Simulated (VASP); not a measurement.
Wanted: the native input for a VASP 6.6.1 run.

| Quantity | Value |
| --- | --- |
| Task | relaxation of cell and atoms |
| Functional | PBE |
| Potentials or basis | VASP PAW PBE potentials, release 64 (Al, B, Sb) |
| Cutoff | 500 eV |
| k mesh | 4 × 4 × 3 |
| Occupations | gaussian, width 0.2 eV |
| Spin | no spin polarisation |
| Dipole correction | no |
| Further INCAR settings | ALGO = Normal; EDIFF = 1e-07; IBRION = 2; EDIFFG = -0.08; NSW = 36; ISIF = 3 |

The structure of Al3BSb2 lies in POSCAR:

```
Al3BSb2
1.0
    5.0284794800      0.0000000000      0.0000000000
   -2.5142397400      4.3547909800      0.0000000000
    0.0000000000      0.0000000000      5.7626177500
Al B Sb
3 1 2
Direct
    0.8407263600      0.1592736400      0.0000000000
    0.8407263600      0.6814527300      0.0000000000
    0.3185472700      0.1592736400      0.0000000000
    0.3333333300      0.6666666700      0.5000000000
    0.3333333300      0.6666666700      0.0000000000
    0.6666666700      0.3333333300      0.5000000000
```

The cell was generated, and may not be a known phase.

The input as run:

INCAR

```
PREC = Accurate ; ENCUT = 500
EDIFF = 1E-7 ; ISMEAR = 0
SIGMA = 0.2 ; LREAL = False
LASPH = True ; NELM = 120
ALGO = Normal ; ISIF = 3
LWAVE = False ; LCHARG = False
GGA = PE ; IBRION = 2
NSW = 36 ; EDIFFG = -0.08
GGA_COMPAT = False ; NELMIN = 4
```

KPOINTS

```
Automatic mesh
0
Gamma
  4 4 3
```

Potentials or basis: VASP PAW PBE potentials, release 64 (Al, B, Sb).

Launch:

```console
$ cat potpaw_PBE.64/Al/POTCAR potpaw_PBE.64/B/POTCAR potpaw_PBE.64/Sb/POTCAR > POTCAR
$ mpirun -np 1 vasp_std > vasp.out
```

It gave:

The relaxed volume is 23.44 Å³/atom. The relaxed cell is a = 6.041 Å, b = 6.041 Å, c = 4.450 Å, α = 90.00°, β = 90.00°, γ = 120.00° and the space group after relaxing (to 0.1 Å) is P-6m2 (No. 187). The energy gained by relaxing is 519.6 meV/atom, the ionic steps are 15 and the pressure after relaxing is -0.1 GPa. The largest force after relaxing is 0.069 eV/Å and the band gap on the k mesh is zero (bands 11 and 12 overlap by 0.04 eV).

Caveat: the k points lie up to 0.47 Å⁻¹ apart in the final cell; semilocal functionals underestimate gaps, and a narrow one can read as zero; a cell axis changed by over 15 % at a fixed basis, so the end point is rough; spin-orbit coupling is left out, which moves the levels of the heavy elements; the relaxation stopped at a loose force limit of 0.08 eV/Å, so its end isn't a converged minimum.

It took 5.3 min on 1 thread of Intel Xeon 8481C, on a shared host, peak memory 0.26 GiB.
